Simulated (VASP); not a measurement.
Set up this calculation in VASP 6.6.1, as the native input.

| Quantity | Value |
| --- | --- |
| Task | single point |
| Functional | LDA |
| Potentials or basis | VASP PAW LDA potentials, release 64 (Ga_d, P) |
| Cutoff | 500 eV |
| k mesh | 6 × 6 × 6 |
| Occupations | gaussian, width 0.1 eV |
| Spin | no spin polarisation |
| Dipole correction | no |
| Further INCAR settings | ALGO = Normal; EDIFF = 1e-06; NBANDS = 16 |

The structure of GaP lies in POSCAR:

```
GaP
1.0
    0.0000000000      2.7255000000      2.7255000000
    2.7255000000      0.0000000000      2.7255000000
    2.7255000000      2.7255000000      0.0000000000
Ga P
1 1
Direct
    0.0000000000      0.0000000000      0.0000000000
    0.2500000000      0.2500000000      0.2500000000
```

One way to write it, as run:

INCAR

```
  ALGO = Normal
  EDIFF = 1E-6
  ENCUT = 500
  GGA = CA
  GGA_COMPAT = False
  ISIF = 2
  ISMEAR = 0
  LASPH = True
  LCHARG = True
  LELF = True
  LREAL = False
  LVHAR = True
  LWAVE = False
  NBANDS = 16
  NELM = 120
  PREC = Accurate
  SIGMA = 0.1
```

KPOINTS

```
k-points
0
Gamma
  6 6 6
```

Potentials or basis: VASP PAW LDA potentials, release 64 (Ga_d, P).

Run with:

```sh
$ cat potpaw_LDA.64/Ga_d/POTCAR potpaw_LDA.64/P/POTCAR > POTCAR
$ mpirun -np 1 vasp_std > vasp.out
```

It gave:

* Pressure: -2.7 GPa
* Band gap on the k mesh: 1.49 eV (least direct gap 1.63 eV)

Run time: 8.2 s on 1 thread of Intel Xeon 8481C, with other jobs on the host, peak memory 0.14 GiB.
